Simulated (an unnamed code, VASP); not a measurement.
One calculation of Ti12Si, two programs

File INCAR:

```
PREC     = Accurate       # precision mode
ENCUT    = 520            # plane-wave cutoff, eV
EDIFF    = 1E-6           # SCF threshold, eV
ISMEAR   = 0              # smearing method
SIGMA    = 0.1            # smearing width, eV
LREAL    = False          # projectors in reciprocal space
LASPH    = True           # aspherical terms in the spheres
NELM     = 80             # most SCF steps
ALGO     = Normal         # electronic algorithm
ISIF     = 2              # what is computed and relaxed
LWAVE    = False          # write WAVECAR
LCHARG   = True           # write CHGCAR
LDIPOL   = True         
IDIPOL   = 3            
DIPOL    = 0.5 0.5 0.305
GGA      = PE             # functional
IVDW     = 12             # dispersion correction
LELF     = True           # ELF
LVHAR    = True         
LVACPOTAV= True         
NBANDS   = 86             # bands
```

File KPOINTS:

```
Automatic mesh
0
Gamma
  6 6 1
```

POSCAR

```
Ti12Si
1.0
    5.7099611434      0.0000000000      0.0000000000
   -2.8549805717      4.9449714048      0.0000000000
    0.0000000000      0.0000000000     21.5932633302
Ti Si
12 1
Direct
    0.3333333333      0.1666666667      0.1852429593
    0.3333333333      0.6666666667      0.1852429593
    0.8333333333      0.1666666667      0.1852429593
    0.8333333333      0.6666666667      0.1852429593
    0.1666666667      0.3333333333      0.2894365806
    0.1666666667      0.8333333333      0.2894365806
    0.6666666667      0.3333333333      0.2894365806
    0.6666666667      0.8333333333      0.2894365806
    0.0000000000      0.0000000000      0.3933293083
    0.0000000000      0.5000000000      0.3933293083
    0.5000000000      0.0000000000      0.3933293083
    0.5000000000      0.5000000000      0.3933293083
    0.1666666667      0.0833333333      0.4952129359
```

Input for the unnamed code:

```yaml
crystal:
  lattice:
    - [5.7099611434, 0.0, 0.0]
    - [-2.8549805717, 4.9449714048, 0.0]
    - [0.0, 0.0, 21.5932633302]
  atoms:
    - { symbol: Ti, position: [0.3333333333, 0.1666666667, 0.1852429593] }
    - { symbol: Ti, position: [0.3333333333, 0.6666666667, 0.1852429593] }
    - { symbol: Ti, position: [0.8333333333, 0.1666666667, 0.1852429593] }
    - { symbol: Ti, position: [0.8333333333, 0.6666666667, 0.1852429593] }
    - { symbol: Ti, position: [0.1666666667, 0.3333333333, 0.2894365806] }
    - { symbol: Ti, position: [0.1666666667, 0.8333333333, 0.2894365806] }
    - { symbol: Ti, position: [0.6666666667, 0.3333333333, 0.2894365806] }
    - { symbol: Ti, position: [0.6666666667, 0.8333333333, 0.2894365806] }
    - { symbol: Ti, position: [0.0, 0.0, 0.3933293083] }
    - { symbol: Ti, position: [0.0, 0.5, 0.3933293083] }
    - { symbol: Ti, position: [0.5, 0.0, 0.3933293083] }
    - { symbol: Ti, position: [0.5, 0.5, 0.3933293083] }
    - { symbol: Si, position: [0.1666666667, 0.0833333333, 0.4952129359] }
basis:
  ecutwfc: 420
kpoints:
  mp_grid: { grid: [6, 6, 1] }
hamiltonian:
  xc: pbe
  pseudopotentials: { kind: paw, paw: { folder: soft_1 } }
  dispersion: d3bj
scf:
  occupations: { method: gaussian, width: 0.1 }
output:
  forces: true
  eigenvalues: true
  write_density: true
  write_potential: true
  elf: true
  volumetric_format: npy
efield:
  axis: 3
  dipole_correction: true
  ramp_width: 0.04
```

Alike in both runs: task single point; functional PBE; dispersion D3(BJ); k mesh 6 × 6 × 1; occupations gaussian, width 0.1 eV; no spin polarisation.

```csv
,VASP,unnamed code
version,VASP 6.6.1,unnamed code
potentials or method,"VASP PAW PBE potentials, release 64 (Ti_sv, Si)","scalar-relativistic, plane waves, PAW"
plane-wave cutoff (eV),520,420
valence electrons in the cell,148,148
```

|  | VASP | unnamed code | unnamed code less VASP |
| --- | --- | --- | --- |
| gap on the k mesh at the Fermi level (eV) | none | none | - |
| rms of the force components (eV/Å) | 0.373 | 0.374 | +0.0009 |
| work function, face that differs most (eV) | 4.67 | 4.67 | +0.003 |

Atom by atom the forces differ by 0.007 eV/Å (rms over components). A gap of «none» marks a metal or a gap that the smearing closes. The unnamed code's warnings: xc potential rough in thin density.

Time and hardware:

- unnamed code: 18 s of wall time on 2 threads of an AMD EPYC 9R45 (Zen 5), started by `dft run input.yaml --threads 2 --pin off --max-ram 6144MiB --backend cpu --events-out ev --progress --plain --runs-dir out`.

Each time is that of a single run on a shared host, so it is rough. A time includes anything else that the run computed. The unnamed code was a development build. These times show the scale of the cost.
